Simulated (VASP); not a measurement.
A run of VASP 6.6.1 is set up as follows.

INCAR

```
SYSTEM = Cu
ALGO     = Fast           ! electronic algorithm
EDIFF    = 1E-6           ! SCF threshold, eV
ENCUT    = 520            ! plane-wave cutoff, eV
GGA      = CA             ! functional
ISIF     = 2              ! what is computed and relaxed
ISMEAR   = 0              ! smearing method
LASPH    = .True.         ! aspherical terms in the spheres
LCHARG   = .False.        ! write CHGCAR
LREAL    = .False.        ! projectors in reciprocal space
LWAVE    = .False.        ! write WAVECAR
NBANDS   = 12             ! bands
NELM     = 60             ! most SCF steps
PREC     = Accurate       ! precision mode
SIGMA    = 0.15           ! smearing width, eV
```

Contents of KPOINTS:

```
k-points
0
Gamma
  24 24 24
  0 0 0
```

POSCAR

```
Cu
1.0
   -1.5245540675      1.5245540675      1.2696486274
    1.5245540675     -1.5245540675      1.2696486274
    1.5245540675      1.5245540675     -1.2696486274
Cu
1
Direct
    0.0000000000      0.0000000000      0.0000000000
```

Potentials or basis: VASP PAW LDA potentials, release 64 (Cu).

Launch:

```console
$ cat potpaw_LDA.64/Cu/POTCAR > POTCAR
$ mpirun -np 1 vasp_std > vasp.out
```

Task: What does it give for the band gap on the k mesh?

Result: Zero (an odd number of electrons rules out a gap without spin polarisation).

Task: What does it give for the pressure?

Result: -9.9 GPa.

Stress tensor (GPa, compression positive):
```
-11.61   0.00   0.00
  0.00 -11.61   0.00
  0.00   0.00  -6.57
```

Caveat: the stress differs along the axes, from -12 to -7 GPa.

Timing: the LDA single point behind this took 59 s on one MPI rank of Intel Xeon 6975P-C (Granite Rapids). The host was shared with other jobs, which can slow a run.
